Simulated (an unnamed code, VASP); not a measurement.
## Ge8S7: VASP beside the unnamed code

INCAR

```
SYSTEM = Ge8S7
PREC = Accurate ; ENCUT = 500
EDIFF = 1E-7 ; ISMEAR = 0
SIGMA = 0.1 ; LREAL = .False.
LASPH = .True. ; NELM = 120
ALGO = Normal ; ISIF = 3
LWAVE = .False. ; LCHARG = .False.
GGA = PS ; IBRION = 2
NSW = 45 ; EDIFFG = -0.04
ISYM = 0 ; GGA_COMPAT = .False.
NELMIN = 4
```

KPOINTS

```
Automatic mesh
0
Gamma
  4 4 2
  0 0 0
```

File POSCAR:

```
Ge8S7
1.0
   -0.0191020116     -3.5785198048     -4.1544157669
   -0.0292873893     -3.5560899627      4.1346012746
  -10.1779958675     -0.0679653895      0.0126377989
Ge S
8 7
Direct
    0.3152481961      0.4569994501      0.8785936494
    0.7726580598      0.9414361682      0.8766051179
    0.8042835721      0.4391246621      0.6132300055
    0.3740624071      0.8614232493      0.6839696526
    0.1914590311      0.5728425781      0.3796014233
    0.6898657358      0.0737296684      0.3768253926
    0.6957185954      0.5768922719      0.1116931703
    0.1889468448      0.0844816466      0.1100929166
    0.1399531833      0.6361458248      0.1356666065
    0.6352246908      0.1281711503      0.1352741223
    0.6380714575      0.6245943189      0.3506837618
    0.1334957588      0.1292155152      0.3463934783
    0.3654498241      0.3117957038      0.6556454879
    0.8123506022      0.8832211001      0.6420425819
    0.8720255961      0.3950838141      0.8501801543
```

Input for the unnamed code:

```yaml
crystal:
  lattice:
    - [-0.0191020116, -3.5785198048, -4.1544157669]
    - [-0.0292873893, -3.5560899627, 4.1346012746]
    - [-10.1779958675, -0.0679653895, 0.0126377989]
  atoms:
    - { symbol: Ge, position: [0.3152481961, 0.4569994501, 0.8785936494] }
    - { symbol: Ge, position: [0.7726580598, 0.9414361682, 0.8766051179] }
    - { symbol: Ge, position: [0.8042835721, 0.4391246621, 0.6132300055] }
    - { symbol: Ge, position: [0.3740624071, 0.8614232493, 0.6839696526] }
    - { symbol: Ge, position: [0.1914590311, 0.5728425781, 0.3796014233] }
    - { symbol: Ge, position: [0.6898657358, 0.0737296684, 0.3768253926] }
    - { symbol: Ge, position: [0.6957185954, 0.5768922719, 0.1116931703] }
    - { symbol: Ge, position: [0.1889468448, 0.0844816466, 0.1100929166] }
    - { symbol: S, position: [0.1399531833, 0.6361458248, 0.1356666065] }
    - { symbol: S, position: [0.6352246908, 0.1281711503, 0.1352741223] }
    - { symbol: S, position: [0.6380714575, 0.6245943189, 0.3506837618] }
    - { symbol: S, position: [0.1334957588, 0.1292155152, 0.3463934783] }
    - { symbol: S, position: [0.3654498241, 0.3117957038, 0.6556454879] }
    - { symbol: S, position: [0.8123506022, 0.8832211001, 0.6420425819] }
    - { symbol: S, position: [0.8720255961, 0.3950838141, 0.8501801543] }
  symmetry: { detect: false }
basis:
  ecutwfc: 420
kpoints:
  mp_grid: { grid: [4, 4, 2] }
hamiltonian:
  xc: pbesol
scf:
  occupations: { method: gaussian, width: 0.1 }
  lower_state_search: "off"
output:
  forces: true
  stress: true
  eigenvalues: true
relax:
  adjacent_minimum: "off"
  f_tol: 0.04
  max_steps: 25
  cell: { stress_tol: 0.3 }
```

Alike in both runs: task relaxation of cell and atoms; functional PBEsol; k mesh 4 × 4 × 2; occupations gaussian, width 0.1 eV; no spin polarisation.

```csv
,VASP,unnamed code
version,VASP 6.6.1,unnamed code
potentials or method,"VASP PAW PBE potentials, release 64 (Ge_d, S)","scalar-relativistic, plane waves, PAW"
plane-wave cutoff (eV),500,420
valence electrons in the cell,154,154
```

|  | VASP | unnamed code | unnamed code less VASP |
| --- | --- | --- | --- |
| gap on the k mesh at the Fermi level, each at its own relaxed structure (eV) | 0.53 | 0.50 | -0.023 |
| relaxed volume (Å³/atom) | 20.41 | 20.45 | +0.039 |
| relaxed length of the cell vector where the two differ most in proportion (Å) | 5.502 | 5.507 | +0.0047 |

VASP's potentials were made for PBE, not for PBEsol.

Time and hardware:

|  | VASP | unnamed code |
| --- | --- | --- |
| wall time | not given | 45 s |
| run on | 1 core | 4 threads |
| processor | virtual AMD Turin | Intel Xeon 6975P-C (Granite Rapids) |
| launch command | `mpirun -np 1 vasp_std > vasp.out` | `dft run input.yaml --threads 4 --pin off --max-ram 9216MiB --backend cpu --events-out ev --progress --plain --runs-dir out` |

Each run was timed once on a host shared with other jobs, which can slow it. The unnamed code's time covers its whole relaxation, of 7 steps. The unnamed code was a development build.
